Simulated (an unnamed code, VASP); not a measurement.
## Sn: VASP beside the unnamed code

Contents of POSCAR:

```
Sn
1.0
   -1.9135983374      1.9135983374      1.8946518192
    1.9135983374     -1.9135983374      1.8946518192
    1.8757053010      1.8757053010     -1.8946518192
Sn
1
Direct
    0.0000000000      0.0000000000      0.0000000000
```

INCAR.step1

```
SYSTEM = Sn
PREC     = Accurate       ! precision mode
ENCUT    = 520            ! plane-wave cutoff, eV
ISMEAR   = 0              ! smearing method
SIGMA    = 0.15           ! smearing width, eV
LREAL    = .FALSE.        ! projectors in reciprocal space
LASPH    = .TRUE.         ! aspherical terms in the spheres
NELM     = 100            ! most SCF steps
NBANDS   = 13             ! bands
GGA      = PE             ! functional
ALGO     = Normal         ! electronic algorithm
EDIFF    = 1E-4           ! SCF threshold, eV
LWAVE    = .TRUE.         ! write WAVECAR
LCHARG   = .FALSE.        ! write CHGCAR
```

Contents of INCAR.step2:

```
SYSTEM = Sn
PREC     = Accurate       ! precision mode
ENCUT    = 520            ! plane-wave cutoff, eV
EDIFF    = 1E-6           ! SCF threshold, eV
ISMEAR   = 0              ! smearing method
SIGMA    = 0.15           ! smearing width, eV
LREAL    = .FALSE.        ! projectors in reciprocal space
LASPH    = .TRUE.         ! aspherical terms in the spheres
NELM     = 100            ! most SCF steps
ALGO     = Normal         ! electronic algorithm
ISIF     = 2              ! what is computed and relaxed
LWAVE    = .FALSE.        ! write WAVECAR
LCHARG   = .FALSE.        ! write CHGCAR
METAGGA  = R2SCAN         ! meta-GGA
LMIXTAU  = .TRUE.       
NBANDS   = 13             ! bands
ISTART   = 1
```

File KPOINTS:

```
Automatic mesh
0
G
  18 18 18
  0 0 0
```

Input for the unnamed code:

```yaml
crystal:
  lattice:
    - [-1.9135983374, 1.9135983374, 1.8946518192]
    - [1.9135983374, -1.9135983374, 1.8946518192]
    - [1.875705301, 1.875705301, -1.8946518192]
  atoms:
    - { symbol: Sn, position: [0.0, 0.0, 0.0] }
basis:
  ecutwfc: 500
kpoints:
  mp_grid: { grid: [18, 18, 18] }
hamiltonian:
  xc: r2scan
scf:
  occupations: { method: gaussian, width: 0.15 }
output:
  forces: true
  stress: true
  eigenvalues: true
```

Change from the starting cell: strain -0.0200 x Voigt [0, 0, 0, 0, 0, 1], atoms carried along.

Alike in both runs: task single point; functional r2SCAN; k mesh 18 × 18 × 18; occupations gaussian, width 0.15 eV; no spin polarisation.

|  | VASP | unnamed code |
| --- | --- | --- |
| version | VASP 6.6.1 | unnamed code |
| potentials or method | VASP PAW PBE potentials, release 64 (Sn_d) | scalar-relativistic, plane waves, PAW |
| plane-wave cutoff (eV) | 520 | 500 |
| valence electrons in the cell | 14 | 14 |

```tsv
	VASP	unnamed code	unnamed code less VASP
gap on the k mesh at the Fermi level (eV)	none	none	-
pressure (GPa)	-0.4	-0.4	0.00
traceless stress, the component that is largest in VASP (GPa)	0.06	0.06	-0.003
```

VASP's potentials were made for PBE, not for r2SCAN. A gap of «none» marks a metal or a gap that the smearing closes. With one functional, cell and mesh, what is left measures potentials, basis and numerics.
